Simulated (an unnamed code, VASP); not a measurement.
One calculation of BAs, two programs

```xyz
2
Lattice="0.0000 2.3885 2.3885 2.3885 0.0000 2.3885 2.3885 2.3885 0.0000" Properties=species:S:1:pos:R:3 pbc="T T T"
B    -0.0548   -0.0983   -0.0735
As    1.1602    1.1105    1.1397
```

Alike in both runs: task single point; functional PBE; k mesh 5 × 5 × 5; no spin polarisation.

|  | VASP | unnamed code |
| --- | --- | --- |
| version | VASP 6.6.1 | unnamed code |
| potentials or method | VASP PAW PBE potentials, release 64 (B, As), cutoff 500 eV | plane waves, PAW |
| occupations | gaussian, width 0.01 eV | fixed |
| valence electrons in the cell | 8 | 18 |

The unnamed code gave:

* rms of the force components (eV/Å): 0.293

What did VASP give for the same quantities?

rms of the force components (eV/Å): 0.297.

Atom by atom the forces differ by 0.004 eV/Å (rms over components). VASP's potentials hold 8 valence electrons a cell and the unnamed code's 18, so a difference there can come from the potentials and not from the codes.

The k mesh is coarse, so the values compare programs but aren't converged.
